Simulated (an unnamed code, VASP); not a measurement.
**Two plane-wave programs on MnO**

The input INCAR:

```
  ALGO = Normal
  EDIFF = 1E-7
  ENCUT = 520
  GGA = PE
  ISIF = 2
  ISMEAR = 0
  ISPIN = 2
  LASPH = True
  LCHARG = False
  LMAXMIX = 4
  LORBIT = 11
  LREAL = False
  LWAVE = False
  MAGMOM = 4.46 0.26
  NBANDS = 20
  NELM = 150
  PREC = Accurate
  SIGMA = 0.15
```

Contents of KPOINTS:

```
k-points
0
Gamma
  18 18 18
```

POSCAR

```
MnO
1.0
    0.0000000000      2.2220000000      2.2220000000
    2.2220000000      0.0000000000      2.2220000000
    2.2220000000      2.2220000000      0.0000000000
Mn O
1 1
Direct
    0.0000000000      0.0000000000      0.0000000000
    0.3607744299      0.5000000000      0.5000000000
```

Input for the unnamed code:

```yaml
crystal:
  lattice:
    - [0.0, 2.222, 2.222]
    - [2.222, 0.0, 2.222]
    - [2.222, 2.222, 0.0]
  atoms:
    - { symbol: Mn, position: [0.0, 0.0, 0.0], spin: 4.46 }
    - { symbol: O, position: [0.3607744299, 0.5, 0.5], spin: 0.26 }
basis:
  ecutwfc: 420
kpoints:
  mp_grid: { grid: [18, 18, 18] }
hamiltonian:
  xc: pbe
scf:
  occupations: { method: gaussian, width: 0.15 }
output:
  forces: true
  stress: true
  eigenvalues: true
  populations: true
magnetization:
  spin_polarized: true
```

Change from the starting cell: all O atoms moved +0.438 Å, as atom 2 towards its neighbour atom 2 (O) at 3.142 Å.

Alike in both runs: task single point; functional PBE; k mesh 18 × 18 × 18; occupations gaussian, width 0.15 eV; collinear spin.

|  | VASP | unnamed code |
| --- | --- | --- |
| version | VASP 6.6.1 | unnamed code |
| potentials or method | VASP PAW PBE potentials, release 64 (Mn_pv, O) | scalar-relativistic, plane waves, PAW |
| plane-wave cutoff (eV) | 520 | 420 |
| valence electrons in the cell | 19 | 21 |

|  | VASP | unnamed code | unnamed code less VASP |
| --- | --- | --- | --- |
| gap on the k mesh at the Fermi level (eV) | none | none | - |
| pressure (GPa) | 15.9 | 15.4 | -0.51 |
| traceless stress, the component that is largest in VASP (GPa) | -10.39 | -9.95 | +0.440 |
| rms of the force components (eV/Å) | 0.986 | 0.940 | -0.0454 |
| net moment per atom (μB) | 2.44 | 2.44 | +0.001 |
| size of the moment on the site where the two differ most (μB) | 4.34 | 3.76 | -0.581 |

Site moments also hang on the region over which each program counts them. Atom by atom the forces differ by 0.045 eV/Å (rms over components). A gap of «none» marks a metal or a gap that the smearing closes. VASP's potentials hold 19 valence electrons a cell and the unnamed code's 21, so a difference there can come from the potentials and not from the codes.

Run times:

- unnamed code: 112 s of wall time on 1 thread of an Arm Neoverse V1, started by `dft run input.yaml --threads 1 --pin off --max-ram 2560MiB --backend cpu --events-out ev --progress --plain --runs-dir out`.

Each time is that of a single run on a host shared with other jobs, which can slow it. A run may also have computed things that aren't shown. The unnamed code was a development build.
